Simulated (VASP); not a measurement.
# C in VASP: electric field gradients with PBE

Aim: the electric field gradients of C with PBE.

Everything below comes from runs of VASP 6.6.1. Logs are shortened: lines on timing, memory, paths and dates and some standing lists are left out, and cuts for length are marked.

## 1. The cell of the first run

The cell holds a slab with vacuum, 2 atoms: a = 2.467 Å, b = 2.467 Å, c = 16.000 Å, α = 90.00°, β = 90.00°, γ = 120.00°.

## 2. Electric field gradients, PBE

INCAR

```
PREC = Accurate
ENCUT = 520
EDIFF = 1E-8
ISMEAR = -1
SIGMA = 0.05
LREAL = F
LASPH = T
NELM = 120
ALGO = Normal
ISIF = 2
LWAVE = F
LCHARG = F
LDIPOL = T
IDIPOL = 3
DIPOL = 0.5 0.5 0.500
GGA = PE
LEFG = T
NBANDS = 11
GGA_COMPAT = F
NELMDL = -8
```

KPOINTS

```
regular mesh
0
Gamma
  18 18 1
```

POSCAR

```
C
1.0
    2.4665159138      0.0000000000      0.0000000000
   -1.2332579569      2.1360654402      0.0000000000
    0.0000000000      0.0000000000     16.0000000000
C
2
Direct
    0.3333333333      0.6666666667      0.5000000168
    0.6666666667      0.3333333333      0.4999999832
```

Potentials or basis: VASP PAW PBE potentials, release 64 (C).

Launch:

```console
cat potpaw_PBE.64/C/POTCAR > POTCAR
mpirun -np 1 vasp_std > vasp.out
```

OUTCAR:

```text
PREC = Accurate
   ENCUT = 520
   EDIFF = 1E-8
   ISMEAR = -1
   LREAL = F
   LASPH = T
   NELM = 120
   ISIF = 2
   GGA = PE
   NELMDL = -8

 ion  position               nearest neighbor table
   1  0.333  0.667  0.500-   2 1.42   2 1.42   2 1.42
   2  0.667  0.333  0.500-   1 1.42   1 1.42   1 1.42

  LATTYP: Found a hexagonal cell.
 ALAT       =     2.4665159138
 C/A-ratio  =     6.4868829390

  Lattice vectors:

 A1 = (   2.4665159138,   0.0000000000,   0.0000000000)
 A2 = (  -1.2332579569,   2.1360654402,   0.0000000000)
 A3 = (   0.0000000000,   0.0000000000,  16.0000000000)

Analysis of symmetry for initial positions (statically):
=====================================================================
 Subroutine PRICEL returns:
 Original cell was already a primitive cell.

 Routine SETGRP: Setting up the symmetry group for a
 hexagonal supercell.

 Subroutine GETGRP returns: Found 24 space group operations
 (whereof 24 operations were pure point group operations)
 out of a pool of 24 trial point group operations.

The static configuration has the point symmetry D_6h.

Analysis of symmetry for dynamics (positions and initial velocities):
=====================================================================
 Subroutine PRICEL returns:
 Original cell was already a primitive cell.

 Routine SETGRP: Setting up the symmetry group for a
 hexagonal supercell.

 Subroutine GETGRP returns: Found 24 space group operations
 (whereof 24 operations were pure point group operations)
 out of a pool of 24 trial point group operations.

The dynamic configuration has the point symmetry D_6h.

 Subroutine INISYM returns: Found 24 space group operations
 (whereof 24 operations are pure point group operations),
 and found     1 'primitive' translations

----------------------------------------------------------------------------------------

                                     Primitive cell

  volume of cell :      84.2982

  direct lattice vectors                    reciprocal lattice vectors
     2.466515914  0.000000000  0.000000000     0.405430184  0.234075226  0.000000000
    -1.233257957  2.136065440  0.000000000     0.000000000  0.468150451  0.000000000
     0.000000000  0.000000000 16.000000000     0.000000000  0.000000000  0.062500000

  length of vectors
     2.466515914  2.466515914 16.000000000     0.468150451  0.468150451  0.062500000

  position of ions in fractional coordinates (direct lattice)
     0.333333333  0.666666667  0.500000017
     0.666666667  0.333333333  0.499999983

  ion indices of the primitive-cell ions
   primitive index   ion index
                 1           1
                 2           2

----------------------------------------------------------------------------------------

 KPOINTS: regular mesh

Automatic generation of k-mesh.
 Grid dimensions read from file:
 generate k-points for:   18   18    1

 Generating k-lattice:

  Cartesian coordinates                     Fractional coordinates (reciprocal lattice)
     0.022523899  0.013004179  0.000000000     0.055555556  0.000000000  0.000000000
     0.000000000  0.026008358  0.000000000     0.000000000  0.055555556  0.000000000
     0.000000000  0.000000000  0.062500000     0.000000000  0.000000000  1.000000000

  Length of vectors
     0.026008358  0.026008358  0.062500000

  Shift w.r.t. Gamma in fractional coordinates (k-lattice)
     0.000000000  0.000000000  0.000000000

 Subroutine IBZKPT returns following result:
 ===========================================

 Found     37 irreducible k-points:

 Following reciprocal coordinates:
[... 35 lines left out ...]
   PREC   = accura    normal or accurate (medium, high low for compatibility)
   ISTART =      0    job   : 0-new  1-cont  2-samecut
   ICHARG =      2    charge: 1-file 2-atom 10-const
   ISPIN  =      1    spin polarized calculation?
   LNONCOLLINEAR =      F non collinear calculations
   LSORBIT =      F    spin-orbit coupling
   LASPH  =      T    aspherical Exc in radial PAW
   ENCUT  =  520.0 eV  38.22 Ry    6.18 a.u.   4.59  4.59 29.75*2*pi/ulx,y,z
   NELM   =    120;   NELMIN=  2; NELMDL= -8     # of ELM steps
   EDIFF  = 0.1E-07   stopping-criterion for ELM
   LREAL  =      F    real-space projection
   EDIFFG = 0.1E-06   stopping-criterion for IOM
   NSW    =      0    number of steps for IOM
   IBRION =     -1    ionic relax: 0-MD 1-quasi-New 2-CG
   NFREE  =      0    steps in history (QN), initial steepest desc. (CG)
   ISIF   =      2    stress and relaxation
   ISYM   =      2    0-nonsym 1-usesym 2-fastsym
   POTIM  = 0.5000    time-step for ionic-motion
   TEBEG  =    0.0;   TEEND  =   0.0 temperature during run
   PSTRESS=    0.0 pullay stress
   NELECT =       8.0000    total number of electrons
   NUPDOWN=      -1.0000    fix difference up-down
   EMIN   =  10.00;   EMAX   =-10.00  energy-range for DOS
   EFERMI =   0.00;   METHOD = LEGACY
   ISMEAR =    -1;   SIGMA  =   0.05  broadening in eV -4-tet -1-fermi 0-gaus
   EFERMI_NEDOS =   21; number of points for ismear=-14 and -15
   IALGO  =     38    algorithm
   IMIX   =      4    mixing-type and parameters
     AMIX     =   0.40;   BMIX     =  1.00
     AMIX_MAG =   1.60;   BMIX_MAG =  1.00
  volume/ion in A,a.u.               =      42.15       284.44
  Fermi-wavevector in a.u.,A,eV,Ry     =   0.746733  1.411121  7.586747  0.557610
  Thomas-Fermi vector in A             =   1.842623
   LORBIT       =      0    0 simple, 1 ext, 2 COOP (PROOUT), +10 PAW based schemes
   GGA     = PE    functional components
   LHFCALC =     F    Hartree Fock is set to
   AEXX    =    0.0000 exact exchange contribution
   IVDW    =     0    specifies the selected vdW correction
   LEPSILON=     F    determine dielectric tensor
   LRPA    =     F    only Hartree local field effects (RPA)
 non-spin polarized calculation
  energy-cutoff  :      520.00
  volume of cell :       84.30
 maximum number of plane-waves:      2302
   NGX =  9   NGY =  9   NGZ = 59

 dipolmoment           0.000000      0.000000      0.000000 electrons x Angstroem

 number of electron       7.9999997 magnetization

 dipolmoment           0.000000      0.000000     -0.000000 electrons x Angstroem

 Free energy of the ion-electron system (eV)
  ---------------------------------------------------
  ext. energy  EPLUGINS =         0.00000000
  ---------------------------------------------------
  free energy    TOTEN  =       -18.45048093 eV

  energy without entropy =      -18.44962519  energy(sigma->0) =      -18.45005306

 E-fermi :  -2.3696     XC(G=0):  -2.6852

 val. band max:       -3.2712154186   @ k =   0.3333   0.2778   0.0000
 cond. band min:      -2.3695606778   @ k =   0.3333   0.3333   0.0000
 fundamental gap:      0.9016547408
 Fermi energy:        -2.3695606818

 k-point     1 :       0.0000    0.0000    0.0000
  band No.  band energies     occupation
      1     -21.8869      2.00000
      2      -9.9824      2.00000
      3      -5.4160      2.00000
      4      -5.4160      2.00000
      5       0.8881      0.00000
      6       1.7552      0.00000
      7       2.2610      0.00000
      8       3.8493      0.00000
      9       4.5445      0.00000
     10       5.9317      0.00000
     11       5.9317      0.00000
[... 309 lines left out ...]
 k-point    24 :       0.3889    0.1111    0.0000
  band No.  band energies     occupation
      1     -17.2055      2.00000
      2     -14.5766      2.00000
      3      -9.6119      2.00000
      4      -4.8991      2.00000
      5      -0.2357      0.00000
      6       6.2597      0.00000
      7       7.4725      0.00000
      8       8.3016      0.00000
      9       9.0248      0.00000
     10      10.2159      0.00000
     11      10.7569      0.00000

 [... further k-points ...]

------------------------ aborting loop because EDIFF is reached ----------------------------------------

 vacuum level on the upper side and lower side of the slab       (xc-potential included)        -0.068        -0.068

  FORCE on cell =-STRESS in cart. coord.  units (eV):
  Direction    XX          YY          ZZ          XY          YZ          ZX
  --------------------------------------------------------------------------------------
  -------------------------------------------------------------------------------------
  Total        0.0767321      0.0767321     -0.0105922     -0.0000000      0.0000000     -0.0000000
  in kB        1.4583745      1.4583745     -0.2013160     -0.0000000      0.0000000     -0.0000000
  external PRESSURE =       0.9051443 kB  Pullay stress =       0.0000000 kB

 VOLUME and BASIS-vectors are now :
 -----------------------------------------------------------------------------
  energy-cutoff  :      520.00
  volume of cell :       84.30
      direct lattice vectors                 reciprocal lattice vectors
     2.466515914  0.000000000  0.000000000     0.405430184  0.234075226  0.000000000
    -1.233257957  2.136065440  0.000000000     0.000000000  0.468150451  0.000000000
     0.000000000  0.000000000 16.000000000     0.000000000  0.000000000  0.062500000

 POSITION                                       TOTAL-FORCE (eV/Angst)
 -----------------------------------------------------------------------------------
     -0.00000      1.42404      8.00000        -0.000000      0.000000      0.000000
      1.23326      0.71202      8.00000         0.000000     -0.000000      0.000000
 -----------------------------------------------------------------------------------
    total drift:                               -0.000000     -0.000000     -0.000000

  FREE ENERGIE OF THE ION-ELECTRON SYSTEM (eV)
  ---------------------------------------------------
  free  energy   TOTEN  =       -18.4504809258 eV

  energy  without entropy=      -18.4496251858  energy(sigma->0) =      -18.45005306

 Electric field gradients (V/A^2)
---------------------------------------------------------------------
 ion       V_xx      V_yy      V_zz      V_xy      V_xz      V_yz
---------------------------------------------------------------------
   1     -15.275   -15.276    30.551    -0.001    -0.000    -0.000
   2     -15.275   -15.276    30.551    -0.001    -0.000    -0.000
---------------------------------------------------------------------

 Electric field gradients after diagonalization (V/A^2)
 (convention: |V_zz| > |V_xx| > |V_yy|)
----------------------------------------------------------------------
 ion       V_xx      V_yy      V_zz     asymmetry (V_yy - V_xx)/ V_zz
----------------------------------------------------------------------
   1     -15.276   -15.275    30.551       0.000
   2     -15.276   -15.275    30.551       0.000
----------------------------------------------------------------------

           NMR quadrupolar parameters

 Cq : quadrupolar parameter    Cq=e*Q*V_zz/h
 eta: asymmetry parameters     (V_yy - V_xx)/ V_zz
 Q  : nuclear electric quadrupole moment in mb (millibarn)
----------------------------------------------------------------------
 ion       Cq(MHz)       eta       Q (mb)
----------------------------------------------------------------------
   1       0.074       0.000       1.000
   2       0.074       0.000       1.000
----------------------------------------------------------------------

 vacuum level on the upper side and lower side of the slab         1.837         1.837
```

Run time: 46 s. Hardware: 1 thread of Intel Xeon 8481C, shared host; peak memory 0.18 GiB.

What came out:

* Free energy: -18.4505 eV
* Band gap on the k mesh: zero (filled and empty bands touch)
* Largest electric field gradient by atom: C +30.6 V/Å²

Levels at points of the mesh, in eV from the Fermi level:
```csv
k point,band 1,band 2,band 3,band 4,band 5,band 6,band 7,band 8
"(0.00, 0.00, 0.00)",-19.52,-7.61,-3.05,-3.05,3.26,4.12,4.63,6.22
"(0.50, 0.00, 0.00)",-14.28,-13.24,-6.42,-2.36,1.68,7.36,11.11,11.26
```

Electric field gradients, principal values (V/Å²):
```csv
atom,least,middle,greatest (by size)
1 C,-15.275,-15.276,30.551
2 C,-15.275,-15.276,30.551
```

Caveat: without QUAD_EFG the Cq values of the log hold for a quadrupole moment of 1 mb, not for the nuclei.

The gap in the log of VASP goes by the Fermi energy; the results here count the filled bands.